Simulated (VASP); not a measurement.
Write the native input for VASP 6.6.1 that does the following.

| Property | Result |
| --- | --- |
| Task | single point |
| Functional | r2SCAN |
| Potentials or basis | VASP PAW PBE potentials, release 64 (Ti_sv, Te) |
| Cutoff | 550 eV |
| k mesh | 7 × 7 × 7 |
| Occupations | fermi-dirac, width 0.05 eV |
| Spin | no spin polarisation |
| Dipole correction | no |
| Further INCAR settings | ALGO = Normal; EDIFF = 1e-06; NBANDS = 16 |

The system is TiTe.

```
CELL_PARAMETERS angstrom
0.00000 3.11350 3.11350
3.11350 0.00000 3.11350
3.11350 3.11350 0.00000
ATOMIC_POSITIONS crystal
Ti 0.00000 0.00000 0.00000
Te 0.25000 0.25000 0.25000
```

The input as run:

POSCAR

```
TiTe
1.0
    0.0000000000      3.1135004898      3.1135004898
    3.1135004898      0.0000000000      3.1135004898
    3.1135004898      3.1135004898      0.0000000000
Ti Te
1 1
Direct
    0.0000000000      0.0000000000      0.0000000000
    0.2500000000      0.2500000000      0.2500000000
```

INCAR.step1

```
SYSTEM = TiTe
ALGO     = Normal         ! electronic algorithm
EDIFF    = 1E-5           ! SCF threshold, eV
ENCUT    = 550            ! plane-wave cutoff, eV
GGA      = PE             ! functional
GGA_COMPAT= .False.      
ISMEAR   = -1             ! smearing method
LASPH    = .True.         ! aspherical terms in the spheres
LCHARG   = .False.        ! write CHGCAR
LREAL    = .False.        ! projectors in reciprocal space
LWAVE    = .True.         ! write WAVECAR
NBANDS   = 16             ! bands
NELM     = 120            ! most SCF steps
PREC     = Accurate       ! precision mode
SIGMA    = 0.05           ! smearing width, eV
```

INCAR.step2

```
SYSTEM = TiTe
ALGO     = Normal         ! electronic algorithm
EDIFF    = 1E-6           ! SCF threshold, eV
ENCUT    = 550            ! plane-wave cutoff, eV
GGA_COMPAT= .False.      
ISIF     = 2              ! what is computed and relaxed
ISMEAR   = -1             ! smearing method
ISTART   = 1            
LASPH    = .True.         ! aspherical terms in the spheres
LCHARG   = .False.        ! write CHGCAR
LMIXTAU  = .True.       
LREAL    = .False.        ! projectors in reciprocal space
LWAVE    = .False.        ! write WAVECAR
METAGGA  = R2SCAN         ! meta-GGA
NBANDS   = 16             ! bands
NELM     = 120            ! most SCF steps
PREC     = Accurate       ! precision mode
SIGMA    = 0.05           ! smearing width, eV
```

KPOINTS

```
k-points
0
Gamma
  7 7 7
  0 0 0
```

Potentials or basis: VASP PAW PBE potentials, release 64 (Ti_sv, Te).

Run with:

```console
$ cat potpaw_PBE.64/Ti_sv/POTCAR potpaw_PBE.64/Te/POTCAR > POTCAR
$ cp INCAR.step1 INCAR
$ mpirun -np 1 vasp_std > vasp.out
$ cp INCAR.step2 INCAR
$ mpirun -np 1 vasp_std > vasp.out
```

Results of the run:

```yaml
Pressure: 0.1 GPa
Band_gap_on_the_k_mesh: zero (bands 9 and 10 overlap by 0.25 eV)
```

Caveat: the PAW data sets were made with another functional, which shifts forces and pressure a little; spin-orbit coupling is left out, which moves the levels of the heavy elements.

It took 88 s on 1 thread of Intel Xeon 8481C, with other jobs on the host, peak memory 0.22 GiB.
